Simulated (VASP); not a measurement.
A run of VASP 6.6.1:

Contents of INCAR:

```
SYSTEM = HfS2
PREC     = Accurate       ! precision mode
ENCUT    = 400            ! plane-wave cutoff, eV
EDIFF    = 1E-6           ! SCF threshold, eV
ISMEAR   = 0              ! smearing method
SIGMA    = 0.04           ! smearing width, eV
LREAL    = .FALSE.        ! projectors in reciprocal space
LASPH    = .TRUE.         ! aspherical terms in the spheres
NELM     = 120            ! most SCF steps
ALGO     = Normal         ! electronic algorithm
ISIF     = 2              ! what is computed and relaxed
LWAVE    = .FALSE.        ! write WAVECAR
LCHARG   = .TRUE.         ! write CHGCAR
LDIPOL   = .TRUE.       
IDIPOL   = 3            
DIPOL    = 0.5 0.5 0.377
LELF     = .TRUE.         ! ELF
LVHAR    = .TRUE.       
LVACPOTAV= .TRUE.       
NBANDS   = 18             ! bands
GGA_COMPAT= .FALSE.      
NELMDL   = -8
```

KPOINTS

```
Automatic mesh
0
G
  12 12 1
  0 0 0
```

File POSCAR:

```
HfS2
1.0
    3.5855948459      0.0000000000      0.0000000000
   -1.7927974229      3.1052162243      0.0000000000
    0.0000000000      0.0000000000     23.7800000000
S Hf
2 1
Direct
    0.3333333333      0.6666666667      0.3166700697
    0.6666666667      0.3333333333      0.4368651670
    0.0000000000      0.0000000000      0.3767013920
```

Potentials or basis: VASP PAW LDA potentials, release 64 (S, Hf_pv).

Run with:

```console
$ cat potpaw_LDA.64/S/POTCAR potpaw_LDA.64/Hf_pv/POTCAR > POTCAR
$ mpirun -np 1 vasp_std > vasp.out
```

Hardware: 1 thread of AMD EPYC 7R13, on a shared host.

Q: Estimate the wall time of this run.

A: It took 2.4 min on 1 thread of AMD EPYC 7R13, with other jobs on the host, peak memory 0.25 GiB. Counts: scf iterations 25, k points 19.
